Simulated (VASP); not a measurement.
# Te2MoAs2 (an interface model) in VASP: single point with PBEsol+D4

Aim: the single point of Te2MoAs2 (an interface model) with PBEsol+D4.

All numbers are computed with VASP 6.6.1; they aren't measurements. Logs are shortened: lines on timing, memory, paths and dates and some standing lists are left out, and cuts for length are marked.

### 1 The cell of the first run

The cell holds layers of an interface, 5 atoms: a = 3.526 Å, b = 3.526 Å, c = 23.220 Å, α = 90.00°, β = 90.00°, γ = 120.00°.

### 2 Single point, PBEsol+D4

The input, INCAR:

```
SYSTEM = Te2MoAs2
PREC = Accurate
ENCUT = 400
EDIFF = 1E-6
ISMEAR = 0
SIGMA = 0.04
LREAL = .FALSE.
LASPH = .TRUE.
NELM = 120
ALGO = Normal
ISIF = 2
LWAVE = .FALSE.
LCHARG = .FALSE.
LDIPOL = .TRUE.
IDIPOL = 3
DIPOL = 0.5 0.5 0.499
GGA = PS
IVDW = 13
NBANDS = 26
GGA_COMPAT = .FALSE.
NELMDL = -8
```

The input, KPOINTS:

```
Automatic mesh
0
G
  12 12 1
  0 0 0
```

The input, POSCAR:

```
Te2MoAs2
1.0
    3.5256610181      0.0000000000      0.0000000000
   -1.7628305090      3.0533120068      0.0000000000
    0.0000000000      0.0000000000     23.2200000000
Te Mo As
2 1 2
Direct
    0.6666666667      0.3333333333      0.3284912223
    0.6666666667      0.3333333333      0.4824680594
    0.3333333333      0.6666666667      0.4052886187
    0.3333333333      0.6666666667      0.6100677671
    0.6666666667      0.3333333333      0.6702390268
```

Potentials or basis: VASP PAW PBE potentials, release 64 (Te, Mo_sv, As).

Command:

```console
> cat potpaw_PBE.64/Te/POTCAR potpaw_PBE.64/Mo_sv/POTCAR potpaw_PBE.64/As/POTCAR > POTCAR
> mpirun -np 1 vasp_std > vasp.out
```

OUTCAR:

```text
SYSTEM = Te2MoAs2
   PREC = Accurate
   ENCUT = 400
   EDIFF = 1E-6
   ISMEAR = 0
   LREAL = .FALSE.
   LASPH = .TRUE.
   NELM = 120
   ISIF = 2
   GGA = PS
   IVDW = 13
   NELMDL = -8

 ion  position               nearest neighbor table
   1  0.667  0.333  0.328-   3 2.71   3 2.71   3 2.71   2 3.58
   2  0.667  0.333  0.482-   3 2.71   3 2.71   3 2.71   1 3.58
   3  0.333  0.667  0.405-   1 2.71   1 2.71   1 2.71   2 2.71   2 2.71   2 2.71
   4  0.333  0.667  0.610-   5 2.47   5 2.47   5 2.47
   5  0.667  0.333  0.670-   4 2.47   4 2.47   4 2.47

  LATTYP: Found a hexagonal cell.
 ALAT       =     3.5256610181
 C/A-ratio  =     6.5859990171

  Lattice vectors:

 A1 = (   3.5256610181,   0.0000000000,   0.0000000000)
 A2 = (  -1.7628305090,   3.0533120068,   0.0000000000)
 A3 = (   0.0000000000,   0.0000000000,  23.2200000000)

Analysis of symmetry for initial positions (statically):
=====================================================================
 Subroutine PRICEL returns:
 Original cell was already a primitive cell.

 Routine SETGRP: Setting up the symmetry group for a
 hexagonal supercell.

 Subroutine GETGRP returns: Found  6 space group operations
 (whereof  6 operations were pure point group operations)
 out of a pool of 24 trial point group operations.

The static configuration has the point symmetry C_3v.

Analysis of symmetry for dynamics (positions and initial velocities):
=====================================================================
 Subroutine PRICEL returns:
 Original cell was already a primitive cell.

 Routine SETGRP: Setting up the symmetry group for a
 hexagonal supercell.

 Subroutine GETGRP returns: Found  6 space group operations
 (whereof  6 operations were pure point group operations)
 out of a pool of 24 trial point group operations.

The dynamic configuration has the point symmetry C_3v.

 Subroutine INISYM returns: Found  6 space group operations
 (whereof  6 operations are pure point group operations),
 and found     1 'primitive' translations

----------------------------------------------------------------------------------------

                                     Primitive cell

  volume of cell :     249.9620

  direct lattice vectors                    reciprocal lattice vectors
     3.525661018  0.000000000  0.000000000     0.283634755  0.163756602  0.000000000
    -1.762830509  3.053312007  0.000000000     0.000000000  0.327513205  0.000000000
     0.000000000  0.000000000 23.220000000     0.000000000  0.000000000  0.043066322

  length of vectors
     3.525661018  3.525661018 23.220000000     0.327513205  0.327513205  0.043066322

  position of ions in fractional coordinates (direct lattice)
     0.666666667  0.333333333  0.328491222
     0.666666667  0.333333333  0.482468059
     0.333333333  0.666666667  0.405288619
     0.333333333  0.666666667  0.610067767
     0.666666667  0.333333333  0.670239027

  ion indices of the primitive-cell ions
   primitive index   ion index
                 1           1
                 2           2
                 3           3
                 4           4
                 5           5

----------------------------------------------------------------------------------------

 KPOINTS: Automatic mesh

Automatic generation of k-mesh.
 Grid dimensions read from file:
 generate k-points for:   12   12    1

 Generating k-lattice:

  Cartesian coordinates                     Fractional coordinates (reciprocal lattice)
     0.023636230  0.013646384  0.000000000     0.083333333  0.000000000  0.000000000
     0.000000000  0.027292767  0.000000000     0.000000000  0.083333333  0.000000000
     0.000000000  0.000000000  0.043066322     0.000000000  0.000000000  1.000000000

  Length of vectors
     0.027292767  0.027292767  0.043066322

  Shift w.r.t. Gamma in fractional coordinates (k-lattice)
     0.000000000  0.000000000  0.000000000

 Subroutine IBZKPT returns following result:
 ===========================================

 Found     19 irreducible k-points:

 Following reciprocal coordinates:
            Coordinates               Weight
  0.000000  0.000000  0.000000      1.000000
  0.083333  0.000000  0.000000      6.000000
  0.166667  0.000000  0.000000      6.000000
  0.250000  0.000000  0.000000      6.000000
  0.333333  0.000000  0.000000      6.000000
  0.416667  0.000000  0.000000      6.000000
[... 11 lines left out ...]
  0.333333  0.250000  0.000000     12.000000
  0.333333  0.333333  0.000000      2.000000
   k-points           NKPTS =     19   k-points in BZ     NKDIM =     19   number of bands    NBANDS=     26
   number of dos      NEDOS =    301   number of ions     NIONS =      5
   total plane-waves  NPLWV =  92160
   dimension x,y,z NGX =    24 NGY =   24 NGZ =  160
   dimension x,y,z NGXF=    48 NGYF=   48 NGZF=  320
   ions per type =               2   1   2
   NGX,Y,Z   is equivalent  to a cutoff of  11.32, 11.32, 11.46 a.u.
   NGXF,Y,Z  is equivalent  to a cutoff of  22.63, 22.63, 22.91 a.u.
 SYSTEM =  Te2MoAs2
   PREC   = accura    normal or accurate (medium, high low for compatibility)
   ISTART =      0    job   : 0-new  1-cont  2-samecut
   ICHARG =      2    charge: 1-file 2-atom 10-const
   ISPIN  =      1    spin polarized calculation?
   LNONCOLLINEAR =      F non collinear calculations
   LSORBIT =      F    spin-orbit coupling
   LASPH  =      T    aspherical Exc in radial PAW
   ENCUT  =  400.0 eV  29.40 Ry    5.42 a.u.   5.75  5.75 37.87*2*pi/ulx,y,z
   NELM   =    120;   NELMIN=  2; NELMDL= -8     # of ELM steps
   EDIFF  = 0.1E-05   stopping-criterion for ELM
   LREAL  =      F    real-space projection
   EDIFFG = 0.1E-04   stopping-criterion for IOM
   NSW    =      0    number of steps for IOM
   IBRION =     -1    ionic relax: 0-MD 1-quasi-New 2-CG
   NFREE  =      0    steps in history (QN), initial steepest desc. (CG)
   ISIF   =      2    stress and relaxation
   ISYM   =      2    0-nonsym 1-usesym 2-fastsym
   POTIM  = 0.5000    time-step for ionic-motion
   TEBEG  =    0.0;   TEEND  =   0.0 temperature during run
   PSTRESS=    0.0 pullay stress
   NELECT =      36.0000    total number of electrons
   NUPDOWN=      -1.0000    fix difference up-down
   EMIN   =  10.00;   EMAX   =-10.00  energy-range for DOS
   EFERMI =   0.00;   METHOD = LEGACY
   ISMEAR =     0;   SIGMA  =   0.04  broadening in eV -4-tet -1-fermi 0-gaus
   EFERMI_NEDOS =   21; number of points for ismear=-14 and -15
   IALGO  =     38    algorithm
   IMIX   =      4    mixing-type and parameters
     AMIX     =   0.40;   BMIX     =  1.00
     AMIX_MAG =   1.60;   BMIX_MAG =  1.00
  volume/ion in A,a.u.               =      49.99       337.37
  Fermi-wavevector in a.u.,A,eV,Ry     =   0.858126  1.621623 10.019059  0.736380
  Thomas-Fermi vector in A             =   1.975283
   LORBIT       =      0    0 simple, 1 ext, 2 COOP (PROOUT), +10 PAW based schemes
   GGA     = PS    functional components
   LHFCALC =     F    Hartree Fock is set to
   AEXX    =    0.0000 exact exchange contribution
   IVDW    =    13    specifies the selected vdW correction
   LEPSILON=     F    determine dielectric tensor
   LRPA    =     F    only Hartree local field effects (RPA)
 non-spin polarized calculation
 Gauss-broadening in eV      SIGMA  =   0.04
  energy-cutoff  :      400.00
  volume of cell :      249.96
 maximum number of plane-waves:      4558
 NGX is ok and might be reduce to    24
   NGX = 11   NGY = 11   NGZ = 75

 dipolmoment           0.000000      0.000000     -0.000430 electrons x Angstroem

 number of electron      36.0000006 magnetization

 dipolmoment           0.000000      0.000000      0.009351 electrons x Angstroem

 Free energy of the ion-electron system (eV)
  ---------------------------------------------------
  ext. energy  EPLUGINS =         0.00000000
  ---------------------------------------------------
  free energy    TOTEN  =       -29.68513631 eV

  energy without entropy =      -29.68513631  energy(sigma->0) =      -29.68513631

 E-fermi :   1.1502     XC(G=0):  -5.4041

 val. band max:        0.8372366183   @ k =   0.0833   0.0000   0.0000
 cond. band min:       1.5696092096   @ k =   0.3333   0.3333   0.0000
 fundamental gap:      0.7323725913
 Fermi energy:         1.1501875297

 k-point     1 :       0.0000    0.0000    0.0000
  band No.  band energies     occupation
      1     -60.0741      2.00000
      2     -34.2689      2.00000
      3     -34.1518      2.00000
      4     -34.1518      2.00000
      5     -13.7256      2.00000
      6     -12.2516      2.00000
[... 18 lines left out ...]
     25       3.9617      0.00000
     26       4.9881      0.00000

 k-point     2 :       0.0833    0.0000    0.0000
  band No.  band energies     occupation
      1     -60.0735      2.00000
      2     -34.2668      2.00000
      3     -34.1606      2.00000
      4     -34.1539      2.00000
      5     -13.6270      2.00000
      6     -12.1542      2.00000
[... 18 lines left out ...]
     25       4.0919      0.00000
     26       5.1242      0.00000

 k-point     3 :       0.1667    0.0000    0.0000
  band No.  band energies     occupation
      1     -60.0717      2.00000
      2     -34.2614      2.00000
      3     -34.1846      2.00000
      4     -34.1594      2.00000
      5     -13.3340      2.00000
      6     -11.8710      2.00000
[... 18 lines left out ...]
     25       4.7613      0.00000
     26       5.4554      0.00000

 k-point     4 :       0.2500    0.0000    0.0000
  band No.  band energies     occupation
      1     -60.0693      2.00000
      2     -34.2541      2.00000
      3     -34.2171      2.00000
      4     -34.1670      2.00000
      5     -12.8561      2.00000
      6     -11.4330      2.00000
[... 18 lines left out ...]
     25       4.8462      0.00000
     26       5.9502      0.00000

 k-point     5 :       0.3333    0.0000    0.0000
  band No.  band energies     occupation
      1     -60.0669      2.00000
      2     -34.2494      2.00000
      3     -34.2468      2.00000
      4     -34.1746      2.00000
      5     -12.2193      2.00000
      6     -10.9071      2.00000
[... 18 lines left out ...]
     25       4.9475      0.00000
     26       6.1051      0.00000

 k-point     6 :       0.4167    0.0000    0.0000
  band No.  band energies     occupation
      1     -60.0651      2.00000
      2     -34.2729      2.00000
      3     -34.2413      2.00000
      4     -34.1801      2.00000
      5     -11.5079      2.00000
      6     -10.4288      2.00000
[... 282 lines left out ...]
 k-point    16 :       0.4167    0.1667    0.0000
  band No.  band energies     occupation
      1     -60.0639      2.00000
      2     -34.2710      2.00000
      3     -34.2376      2.00000
      4     -34.2019      2.00000
      5     -10.7873      2.00000
      6     -10.0870      2.00000
[... 18 lines left out ...]
     25       4.7318      0.00000
     26       5.5375      0.00000

 k-point    17 :       0.2500    0.2500    0.0000
  band No.  band energies     occupation
      1     -60.0644      2.00000
      2     -34.2577      2.00000
      3     -34.2394      2.00000
      4     -34.2060      2.00000
      5     -11.2707      2.00000
      6     -10.2845      2.00000
[... 18 lines left out ...]
     25       5.0093      0.00000
     26       6.2536      0.00000

 k-point    18 :       0.3333    0.2500    0.0000
  band No.  band energies     occupation
      1     -60.0636      2.00000
      2     -34.2596      2.00000
      3     -34.2367      2.00000
      4     -34.2187      2.00000
      5     -10.5801      2.00000
      6     -10.0085      2.00000
[... 18 lines left out ...]
     25       5.2206      0.00000
     26       5.7770      0.00000

 k-point    19 :       0.3333    0.3333    0.0000
  band No.  band energies     occupation
      1     -60.0632      2.00000
      2     -34.2508      2.00000
      3     -34.2356      2.00000
      4     -34.2329      2.00000
      5      -9.9646      2.00000
      6      -9.9226      2.00000
[... 18 lines left out ...]
     25       5.5514      0.00000
     26       5.6048      0.00000

------------------------ aborting loop because EDIFF is reached ----------------------------------------

 vacuum level on the upper side and lower side of the slab       (xc-potential included)        -0.073        -0.185

  DFT-D4 for vdW energy calculation

  Edisp (eV):   -1.17892

  FORCE on cell =-STRESS in cart. coord.  units (eV):
  Direction    XX          YY          ZZ          XY          YZ          ZX
  --------------------------------------------------------------------------------------
  -------------------------------------------------------------------------------------
  Total      -1.16054    -1.16054     0.16035    -0.00000    -0.00000    -0.00000
  in kB      -7.43869    -7.43869     1.02781    -0.00000    -0.00000    -0.00000
  external pressure =       -4.62 kB  Pullay stress =        0.00 kB

 VOLUME and BASIS-vectors are now :
 -----------------------------------------------------------------------------
  energy-cutoff  :      400.00
  volume of cell :      249.96
      direct lattice vectors                 reciprocal lattice vectors
     3.525661018  0.000000000  0.000000000     0.283634755  0.163756602  0.000000000
    -1.762830509  3.053312007  0.000000000     0.000000000  0.327513205  0.000000000
     0.000000000  0.000000000 23.220000000     0.000000000  0.000000000  0.043066322

 POSITION                                       TOTAL-FORCE (eV/Angst)
 -----------------------------------------------------------------------------------
      1.76283      1.01777      7.62757         0.000000      0.000000     -0.031941
      1.76283      1.01777     11.20291        -0.000000     -0.000000      0.029395
     -0.00000      2.03554      9.41080        -0.000000      0.000000      0.000235
     -0.00000      2.03554     14.16577        -0.000000      0.000000     -0.111021
      1.76283      1.01777     15.56295         0.000000      0.000000      0.113331
 -----------------------------------------------------------------------------------
    total drift:                                0.000000     -0.000000     -0.000596

  FREE ENERGIE OF THE ION-ELECTRON SYSTEM (eV)
  ---------------------------------------------------
  free  energy   TOTEN  =       -30.8640589683 eV

  energy  without entropy=      -30.8640589683  energy(sigma->0) =      -30.86405897

 vacuum level on the upper side and lower side of the slab         5.535         5.444
```

Run time: 3.6 min. Hardware: 1 thread of Intel Xeon (Emerald Rapids), shared host; peak memory 0.33 GiB.

What came out:

```yaml
Free_energy: -30.8641 eV
Largest_force: 0.113 eV/Å
Band_gap_on_the_k_mesh: 0.73 eV (least direct gap 1.17 eV)
Dispersion_energy_per_atom: -0.236 eV
```

Forces in eV/Å, atoms in the order of the input:
```
Te   0.000  0.000 -0.032
Te   0.000  0.000  0.029
Mo   0.000  0.000  0.000
As   0.000  0.000 -0.111
As   0.000  0.000  0.113
```

Caveat: the PAW data sets were made with another functional, which shifts forces and pressure a little; spin-orbit coupling is left out, which moves the levels of the heavy elements.
